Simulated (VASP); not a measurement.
# GaN in VASP: further runs

The runs below take GaN through single point, with PBE+D3(BJ).

All numbers are computed with VASP 6.6.1; they aren't measurements. Logs are shortened: lines on timing, memory, paths and dates and some standing lists are left out, and cuts for length are marked.

## (1) The cell of the first run

The cell holds a slab with vacuum, 4 atoms: a = 3.207 Å, b = 3.207 Å, c = 17.500 Å, α = 90.00°, β = 90.00°, γ = 120.00°.

## (2) Single point, PBE+D3(BJ) (layers slid over each other)

Contents of INCAR:

```
ALGO = Normal
DIPOL = 0.5 0.5 0.372
EDIFF = 1E-6
ENCUT = 520
GGA = PE
GGA_COMPAT = F
IDIPOL = 3
ISIF = 2
ISMEAR = 0
IVDW = 12
LASPH = T
LCHARG = T
LDIPOL = T
LELF = T
LREAL = F
LVACPOTAV = T
LVHAR = T
LWAVE = F
NBANDS = 26
NELM = 120
NELMDL = -8
PREC = Accurate
SIGMA = 0.05
```

Contents of KPOINTS:

```
k-points
0
Gamma
  9 9 1
```

Contents of POSCAR:

```
GaN
1.0
    3.2065728684      0.0000000000      0.0000000000
   -1.6032864342      2.7769735631      0.0000000000
    0.0000000000      0.0000000000     17.5000000000
Ga N
2 2
Direct
    0.3333333333      0.6666666667      0.2571428571
    0.6666666667      0.6666666667      0.4868571429
    0.6666666667      0.3333333333      0.2571428571
    1.0000000000      0.3333333333      0.4868571429
```

Potentials or basis: VASP PAW PBE potentials, release 64 (Ga_d, N).

On the command line:

```
$ cat potpaw_PBE.64/Ga_d/POTCAR potpaw_PBE.64/N/POTCAR > POTCAR
$ mpirun -np 1 vasp_std > vasp.out
```

OUTCAR:

```text
EDIFF = 1E-6
   ENCUT = 520
   GGA = PE
   ISIF = 2
   ISMEAR = 0
   IVDW = 12
   LASPH = T
   LREAL = F
   NELM = 120
   NELMDL = -8
   PREC = Accurate
 IVDW          = 12

 ion  position               nearest neighbor table
   1  0.333  0.667  0.257-   3 1.85   3 1.85   3 1.85
   2  0.667  0.667  0.487-   4 1.85   4 1.85   4 1.85
   3  0.667  0.333  0.257-   1 1.85   1 1.85   1 1.85
   4  0.000  0.333  0.487-   2 1.85   2 1.85   2 1.85

  LATTYP: Found a hexagonal cell.
 ALAT       =     3.2065728684
 C/A-ratio  =     5.4575400960

  Lattice vectors:

 A1 = (   3.2065728684,   0.0000000000,   0.0000000000)
 A2 = (  -1.6032864342,   2.7769735631,   0.0000000000)
 A3 = (   0.0000000000,   0.0000000000,  17.5000000000)

Analysis of symmetry for initial positions (statically):
=====================================================================
 Subroutine PRICEL returns:
 Original cell was already a primitive cell.

 Routine SETGRP: Setting up the symmetry group for a
 hexagonal supercell.

 Subroutine GETGRP returns: Found  2 space group operations
 (whereof  1 operations were pure point group operations)
 out of a pool of 24 trial point group operations.

The static configuration has the point symmetry C_1 .
 The point group associated with its full space group is C_2 .

Analysis of symmetry for dynamics (positions and initial velocities):
=====================================================================
 Subroutine PRICEL returns:
 Original cell was already a primitive cell.

 Routine SETGRP: Setting up the symmetry group for a
 hexagonal supercell.

 Subroutine GETGRP returns: Found  2 space group operations
 (whereof  1 operations were pure point group operations)
 out of a pool of 24 trial point group operations.

The dynamic configuration has the point symmetry C_1 .
 The point group associated with its full space group is C_2 .

 Subroutine INISYM returns: Found  2 space group operations
 (whereof  1 operations are pure point group operations),
 and found     1 'primitive' translations

----------------------------------------------------------------------------------------

                                     Primitive cell

  volume of cell :     155.8299

  direct lattice vectors                    reciprocal lattice vectors
     3.206572868  0.000000000  0.000000000     0.311859434  0.180052128  0.000000000
    -1.603286434  2.776973563  0.000000000     0.000000000  0.360104256  0.000000000
     0.000000000  0.000000000 17.500000000     0.000000000  0.000000000  0.057142857

[... 92 lines left out ...]
   ISIF   =      2    stress and relaxation
   ISYM   =      2    0-nonsym 1-usesym 2-fastsym
   POTIM  = 0.5000    time-step for ionic-motion
   TEBEG  =    0.0;   TEEND  =   0.0 temperature during run
   PSTRESS=    0.0 pullay stress
   NELECT =      36.0000    total number of electrons
   NUPDOWN=      -1.0000    fix difference up-down
   EMIN   =  10.00;   EMAX   =-10.00  energy-range for DOS
   EFERMI =   0.00;   METHOD = LEGACY
   ISMEAR =     0;   SIGMA  =   0.05  broadening in eV -4-tet -1-fermi 0-gaus
   EFERMI_NEDOS =   21; number of points for ismear=-14 and -15
   IALGO  =     38    algorithm
   IMIX   =      4    mixing-type and parameters
     AMIX     =   0.40;   BMIX     =  1.00
     AMIX_MAG =   1.60;   BMIX_MAG =  1.00
  volume/ion in A,a.u.               =      38.96       262.90
  Fermi-wavevector in a.u.,A,eV,Ry     =   1.004520  1.898268 13.729107  1.009061
  Thomas-Fermi vector in A             =   2.137141
   LORBIT       =      0    0 simple, 1 ext, 2 COOP (PROOUT), +10 PAW based schemes
   GGA     = PE    functional components
   LHFCALC =     F    Hartree Fock is set to
   AEXX    =    0.0000 exact exchange contribution
   IVDW    =    12    specifies the selected vdW correction
   LEPSILON=     F    determine dielectric tensor
   LRPA    =     F    only Hartree local field effects (RPA)
 non-spin polarized calculation
 Gauss-broadening in eV      SIGMA  =   0.05
  energy-cutoff  :      520.00
  volume of cell :      155.83
 maximum number of plane-waves:      4254
   NGX = 11   NGY = 11   NGZ = 65

 dipolmoment           0.000000      0.000000      0.000025 electrons x Angstroem

 number of electron      35.9999987 magnetization

 dipolmoment           0.000000      0.000000     -0.000003 electrons x Angstroem

 Free energy of the ion-electron system (eV)
  ---------------------------------------------------
  ext. energy  EPLUGINS =         0.00000000
  ---------------------------------------------------
  free energy    TOTEN  =       -22.91810664 eV

  energy without entropy =      -22.91810664  energy(sigma->0) =      -22.91810664

 E-fermi :  -2.0096     XC(G=0):  -4.5455

 val. band max:       -2.2288580293   @ k =   0.3333   0.3333   0.0000
 cond. band min:      -0.4203026502   @ k =   0.0000   0.0000   0.0000
 fundamental gap:      1.8085553791
 Fermi energy:        -2.0095550054

 k-point     1 :       0.0000    0.0000    0.0000
  band No.  band energies     occupation
      1     -17.5893      2.00000
      2     -17.5705      2.00000
      3     -15.6531      2.00000
      4     -15.6529      2.00000
      5     -15.6529      2.00000
      6     -15.6527      2.00000
[... 685 lines left out ...]
     25       6.9567      0.00000
     26       7.5373      0.00000

 [... further k-points ...]

------------------------ aborting loop because EDIFF is reached ----------------------------------------

 Edisp (eV)   -0.47923

 E8    (eV) :    -0.1987

  FORCE on cell =-STRESS in cart. coord.  units (eV):
  Direction    XX          YY          ZZ          XY          YZ          ZX
  --------------------------------------------------------------------------------------
  -------------------------------------------------------------------------------------
  Total      -0.14315    -0.25025    -0.33628     0.00000     0.00000     0.12230
  in kB      -1.47183    -2.57296    -3.45746     0.00000     0.00000     1.25740
  external pressure =       -2.50 kB  Pullay stress =        0.00 kB

 VOLUME and BASIS-vectors are now :
 -----------------------------------------------------------------------------
  energy-cutoff  :      520.00
  volume of cell :      155.83
      direct lattice vectors                 reciprocal lattice vectors
     3.206572868  0.000000000  0.000000000     0.311859434  0.180052128  0.000000000
    -1.603286434  2.776973563  0.000000000     0.000000000  0.360104256  0.000000000
     0.000000000  0.000000000 17.500000000     0.000000000  0.000000000  0.057142857

 POSITION                                       TOTAL-FORCE (eV/Angst)
 -----------------------------------------------------------------------------------
     -0.00000      1.85132      4.50000        -0.007014     -0.010788      0.077374
      1.06886      1.85132      8.52000         0.007014     -0.010788     -0.077374
      1.60329      0.92566      4.50000        -0.023332      0.010788      0.000190
     -0.53443      0.92566      8.52000         0.023332      0.010788     -0.000190
 -----------------------------------------------------------------------------------
    total drift:                                0.000013     -0.000133     -0.000357

  FREE ENERGIE OF THE ION-ELECTRON SYSTEM (eV)
  ---------------------------------------------------
  free  energy   TOTEN  =       -23.3973384899 eV

  energy  without entropy=      -23.3973384899  energy(sigma->0) =      -23.39733849

 vacuum level on the upper side and lower side of the slab         3.001         3.001
```

OSZICAR:

```text
N       E                     dE             d eps       ncg     rms          rms(c)
DAV:   1     0.310562220454E+03    0.31056E+03   -0.17458E+04  1334   0.162E+03
DAV:   2     0.271706809030E+02   -0.28339E+03   -0.26426E+03  1502   0.408E+02
DAV:   3    -0.251980460338E+02   -0.52369E+02   -0.51506E+02  1582   0.150E+02
[... 15 lines left out ...]
DAV:  19    -0.229179484970E+02   -0.46708E-03   -0.77695E-05  1456   0.651E-02    0.121E-02
DAV:  20    -0.229180416678E+02   -0.93171E-04   -0.10157E-05  1626   0.207E-02    0.746E-03
DAV:  21    -0.229180909669E+02   -0.49299E-04   -0.66371E-06  1274   0.304E-02    0.123E-03
DAV:  22    -0.229181061281E+02   -0.15161E-04   -0.28173E-06  1126   0.787E-03    0.198E-03
DAV:  23    -0.229181066420E+02   -0.51390E-06   -0.25400E-07  1140   0.704E-03
   1 F= -.23397338E+02 E0= -.23397338E+02  d E =-.307743E-11
```

It took 3 min on 1 thread of Intel Xeon 8481C, shared host; peak memory 0.31 GiB.

Results:

```yaml
Free_energy: -23.3973 eV
Largest_force: 0.078 eV/Å
Band_gap_on_the_k_mesh: 1.81 eV (least direct gap 2.17 eV)
Dispersion_energy_per_atom: -0.120 eV
```

Forces in eV/Å, atoms in the order of the input:
```
Ga  -0.007 -0.011  0.077
Ga   0.007 -0.011 -0.077
N   -0.023  0.011  0.000
N    0.023  0.011  0.000
```

Caveat: the cell differs from its parent crystal (layers slid over each other).

## (3) Single point, PBE+D3(BJ) (layers slid over each other)

Contents of INCAR:

```
SYSTEM = GaN
PREC = Accurate
ENCUT = 520
EDIFF = 1E-6
ISMEAR = 0
SIGMA = 0.05
LREAL = .FALSE.
LASPH = .TRUE.
NELM = 120
ALGO = Normal
ISIF = 2
LWAVE = .FALSE.
LCHARG = .FALSE.
LDIPOL = .TRUE.
IDIPOL = 3
DIPOL = 0.5 0.5 0.357
GGA = PE
IVDW = 12
NBANDS = 26
GGA_COMPAT = .FALSE.
NELMDL = -8
```

Contents of KPOINTS:

```
regular mesh
0
G
  9 9 1
  0 0 0
```

Contents of POSCAR:

```
GaN
1.0
    3.2065728684      0.0000000000      0.0000000000
   -1.6032864342      2.7769735631      0.0000000000
    0.0000000000      0.0000000000     17.5000000000
Ga N
2 2
Direct
    0.3333333333      0.6666666667      0.2571428571
    0.6666666667      0.6666666667      0.4571428571
    0.6666666667      0.3333333333      0.2571428571
    1.0000000000      0.3333333333      0.4571428571
```

Potentials or basis: VASP PAW PBE potentials, release 64 (Ga_d, N).

On the command line:

```
$ cat potpaw_PBE.64/Ga_d/POTCAR potpaw_PBE.64/N/POTCAR > POTCAR
$ mpirun -np 1 vasp_std > vasp.out
```

Run time: 3.6 min. Hardware: 1 thread of Intel Xeon 8481C, shared host; peak memory 0.31 GiB.

The run converged. Its results:

| Property | Result |
| --- | --- |
| Free energy | -23.4267 eV |
| Largest force | 0.103 eV/Å |
| Band gap on the k mesh | 1.72 eV (least direct gap 2.14 eV) |
| Dispersion energy per atom | -0.131 eV |

Forces in eV/Å, atoms in the order of the input:
```
Ga  -0.020 -0.033  0.066
Ga   0.020 -0.033 -0.066
N   -0.081  0.033 -0.053
N    0.081  0.033  0.053
```

Levels at points of the mesh, in eV from the valence-band top:
```tsv
k point	band 16	band 17	band 18	band 19	band 20	band 21
(0.00, 0.00, 0.00)	-0.45	-0.43	-0.42	1.72	2.83	4.72
```

Caveat: the cell differs from its parent crystal (layers slid over each other).

## (4) Single point, PBE+D3(BJ) (layers slid over each other)

Contents of INCAR:

```
SYSTEM = GaN
  PREC = Accurate
  ENCUT = 520
  EDIFF = 1E-6
  ISMEAR = 0
  SIGMA = 0.05
  LREAL = .False.
  LASPH = .True.
  NELM = 120
  ALGO = Normal
  ISIF = 2
  LWAVE = .False.
  LCHARG = .False.
  LDIPOL = .True.
  IDIPOL = 3
  DIPOL = 0.5 0.5 0.372
  GGA = PE
  IVDW = 12
  NBANDS = 26
  GGA_COMPAT = .False.
  NELMDL = -8
```

Contents of KPOINTS:

```
Automatic mesh
0
Gamma
  9 9 1
  0 0 0
```

Contents of POSCAR:

```
GaN
1.0
    3.2065728684      0.0000000000      0.0000000000
   -1.6032864342      2.7769735631      0.0000000000
    0.0000000000      0.0000000000     17.5000000000
Ga N
2 2
Direct
    0.3333333333      0.6666666667      0.2571428571
    0.5000000000      0.6666666667      0.4868571429
    0.6666666667      0.3333333333      0.2571428571
    0.8333333333      0.3333333333      0.4868571429
```

On the command line:

```
$ cat potpaw_PBE.64/Ga_d/POTCAR potpaw_PBE.64/N/POTCAR > POTCAR
$ mpirun -np 1 vasp_std > vasp.out
```

Run time: 2 min. Hardware: 1 thread of Intel Xeon (Emerald Rapids), shared host; peak memory 0.31 GiB.

It converged, with:

* Free energy: -23.3794 eV
* Largest force: 0.052 eV/Å
* Band gap on the k mesh: 1.74 eV (least direct gap 2.15 eV)
* Dispersion energy per atom: -0.120 eV

Forces on the atoms (eV/Å):
```
Ga  -0.007 -0.004  0.051
Ga   0.007 -0.004 -0.051
N   -0.024  0.004 -0.016
N    0.024  0.004  0.016
```

Levels at points of the mesh, in eV from the valence-band top:
| k point | band 14 | band 15 | band 16 | band 17 | band 18 | band 19 | band 20 | band 21 | band 22 | band 23 |
| --- | --- | --- | --- | --- | --- | --- | --- | --- | --- | --- |
| (0.00, 0.00, 0.00) | -2.36 | -0.42 | -0.42 | -0.41 | -0.41 | 1.74 | 2.62 | 4.70 | 5.08 | 5.89 |

Caveat: the cell differs from its parent crystal (layers slid over each other).

## (5) Overview

```tsv
cell	gap on the mesh (eV)	largest force (eV/Å)
as given, atomic positions A	1.81	0.08
as given, atomic positions B	1.72	0.10
as given, atomic positions C	1.74	0.05
```

Alike in all rows: task single point; level PBE+D3(BJ); potentials or basis VASP PAW PBE potentials, release 64 (Ga_d, N); no spin polarisation; k mesh 9 × 9 × 1; cutoff (eV) 520; smearing gaussian 0.05 eV.

Absolute energies hang on the potentials; compare differences alone.
